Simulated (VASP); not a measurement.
Wanted: the native input for a VASP 6.6.1 run.

| Property | Result |
| --- | --- |
| Task | relaxation of cell and atoms |
| Functional | r2SCAN |
| Potentials or basis | VASP PAW PBE potentials, release 64 (Ti_sv, O) |
| Cutoff | 600 eV |
| k mesh | 9 × 6 × 4 |
| Occupations | fermi-dirac, width 0.05 eV |
| Spin | no spin polarisation |
| Dipole correction | no |
| Further INCAR settings | ALGO = Normal; EDIFF = 1e-06; IBRION = 2; EDIFFG = -0.01; NSW = 60; ISIF = 3 |

TiO2:

```
CELL_PARAMETERS angstrom
2.96826 0.00000 0.00000
0.00021 4.70761 0.00000
1.48357 0.24235 7.08346
ATOMIC_POSITIONS crystal
Ti 0.00337 0.00039 0.00070
Ti 0.34464 0.48026 0.31696
Ti 0.66171 0.52047 0.68450
O 0.44004 0.18544 0.12854
O 0.77793 0.29773 0.45188
O 0.10124 0.30895 0.80624
O 0.90650 0.69184 0.19517
O 0.22941 0.70301 0.54951
O 0.56803 0.81530 0.87283
```

The input as run:

POSCAR

```
TiO2
1.0
    2.9682645463      0.0000000000      0.0000000000
    0.0002080834      4.7076067549      0.0000000000
    1.4835696211      0.2423534620      7.0834647979
Ti O
3 6
Direct
    0.0033718700      0.0003888100      0.0007031900
    0.3446402100      0.4802596500      0.3169598700
    0.6617081400      0.5204743600      0.6844963600
    0.4400381600      0.1854376900      0.1285388000
    0.7779263400      0.2977287500      0.4518780700
    0.1012362400      0.3089534200      0.8062432200
    0.9064972100      0.6918369900      0.1951715700
    0.2294071500      0.7030072800      0.5495147300
    0.5680256700      0.8153000600      0.8728271800
```

INCAR.step1

```
SYSTEM = TiO2
PREC = Accurate ; ENCUT = 600
ISMEAR = -1 ; SIGMA = 0.05
LREAL = .FALSE. ; LASPH = .TRUE.
NELM = 60 ; GGA = PE
ALGO = Normal ; EDIFF = 1E-4
LWAVE = .TRUE. ; LCHARG = .FALSE.
KPAR = 4
```

INCAR.step2

```
SYSTEM = TiO2
PREC = Accurate ; ENCUT = 600
EDIFF = 1E-6 ; ISMEAR = -1
SIGMA = 0.05 ; LREAL = .FALSE.
LASPH = .TRUE. ; NELM = 60
ALGO = Normal ; ISIF = 3
LWAVE = .FALSE. ; LCHARG = .FALSE.
METAGGA = R2SCAN ; LMIXTAU = .TRUE.
IBRION = 2 ; NSW = 60
EDIFFG = -0.01 ; ISTART = 1
KPAR = 4
```

KPOINTS

```
regular mesh
0
G
  9 6 4
  0 0 0
```

Potentials or basis: VASP PAW PBE potentials, release 64 (Ti_sv, O).

Command:

```bash
$ cat potpaw_PBE.64/Ti_sv/POTCAR potpaw_PBE.64/O/POTCAR > POTCAR
$ cp INCAR.step1 INCAR
$ mpirun -np 4 vasp_std > vasp.out
$ cp INCAR.step2 INCAR
$ mpirun -np 4 vasp_std > vasp.out
```

It gave:

```json
{"Relaxed volume": "11.00 Å³/atom", "Relaxed cell": "a = 2.969 Å, b = 4.706 Å, c = 7.240 Å, α = 88.11°, β = 78.17°, γ = 90.00°", "Space group after relaxing (to 0.1 Å)": "C2/m (No. 12)", "Energy gained by relaxing": "0.0 meV/atom", "Ionic steps": "7", "Pressure after relaxing": "0.0 GPa", "Largest force after relaxing": "0.009 eV/Å", "Band gap on the k mesh": "2.64 eV (least direct gap 2.70 eV)"}
```

Caveat: the PAW data sets were made with another functional, which shifts forces and pressure a little.

Wall time 14 min on 4 MPI ranks on Intel(R) Xeon(R) 6975P-C (Granite Rapids) (shared host), peak memory 0.55 GiB a rank.
